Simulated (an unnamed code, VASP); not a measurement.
**Two plane-wave programs on KAg**

```xyz
4
Lattice="-2.3667 3.3788 3.6004 2.3667 -3.3788 3.6004 2.3667 3.3788 -3.6004" Properties=species:S:1:pos:R:3 pbc="T T T"
K     2.3667    1.6894    0.4378
K     0.0000    1.6894    3.1626
Ag    0.0000    1.6894    0.0000
Ag    0.0000    5.0682    0.0000
```

Alike in both runs: task relaxation of cell and atoms; functional PBE; k mesh 4 × 4 × 4; occupations gaussian, width 0.1 eV; no spin polarisation.

|  | VASP | unnamed code |
| --- | --- | --- |
| version | VASP 6.6.1 | unnamed code |
| potentials or method | VASP PAW PBE potentials, release 64 (K_sv, Ag_sv_GW) | scalar-relativistic, plane waves, PAW |
| plane-wave cutoff (eV) | 630 | 420 |
| valence electrons in the cell | 56 | 56 |

The unnamed code gave:

* gap on the k mesh at the Fermi level, each at its own relaxed structure (eV): none
* relaxed volume (Å³/atom): 34.27
* relaxed length of the cell vector where the two differ most in proportion (Å): 6.670

Question: What did VASP give for the same quantities?

Answer: gap on the k mesh at the Fermi level, each at its own relaxed structure (eV): none; relaxed volume (Å³/atom): 29.97; relaxed length of the cell vector where the two differ most in proportion (Å): 5.491.

A gap of «none» marks a metal or a gap that the smearing closes. One of these differences is far larger than is usual between the two programs; its cause wasn't traced.

The k mesh is coarse, so the values compare programs but aren't converged.

How long it took:

- unnamed code: 145 s of wall time on 1 thread of an Arm Neoverse V1, started by `dft run input.yaml --threads 1 --pin off --max-ram 2560MiB --backend cpu --events-out ev --progress --plain --runs-dir out`.

Each run was timed once on a shared host, so it is rough. The unnamed code's time covers its whole relaxation, of 28 steps. The unnamed code was a development build. These times show the scale of the cost.
